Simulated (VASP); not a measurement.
Input of a VASP 6.6.1 run:

File INCAR:

```
SYSTEM = Ho2O
PREC = Accurate
ENCUT = 600
EDIFF = 1E-6
ISMEAR = 0
SIGMA = 0.1
LREAL = .False.
LASPH = .True.
NELM = 200
ALGO = Normal
ISIF = 2
LWAVE = .False.
LCHARG = .False.
GGA = PE
NBANDS = 33
GGA_COMPAT = .False.
LMAXMIX = 6
```

Contents of KPOINTS:

```
regular mesh
0
Gamma
  8 8 4
  0 0 0
```

File POSCAR:

```
Ho2O
1.0
    3.8200232234      0.0000000000      0.0000000000
    0.0000000000      3.8200232234      0.0000000000
    0.0000000000      0.0000000000     10.8365552917
Ho O
4 2
Direct
    0.5000000000      0.0000000000      0.1079519320
    0.5000000000      0.0000000000      0.6079519320
    0.0000000000      0.5000000000      0.3920480680
    0.0000000000      0.5000000000      0.8920480680
    0.0000000000      0.0000000000      0.5000000000
    0.5000000000      0.5000000000      0.0000000000
```

Potentials or basis: VASP PAW PBE potentials, release 64 (Ho_3, O), 4f in core.

The run is started by

```bash
$ cat potpaw_PBE.64/Ho_3/POTCAR potpaw_PBE.64/O/POTCAR > POTCAR
$ mpirun -np 1 vasp_std > vasp.out
```

(1) Estimate the band gap on the k mesh.

(2) Estimate the largest force.

Answers

(1) zero (bands 24 and 25 overlap by 0.24 eV).

(2) 0.115 eV/Å.

Caveat: the cell stands under tension; spin-orbit coupling is left out, which moves the levels of the heavy elements; the 4f electrons are frozen in the core, so they carry no moment and show no levels; the run has no spin polarisation.

Cost: the PBE single point behind this (6 atoms in its input) took 2.6 min of wall time on one MPI rank of AMD EPYC 9R45 (Zen 5). The host was shared with other jobs.
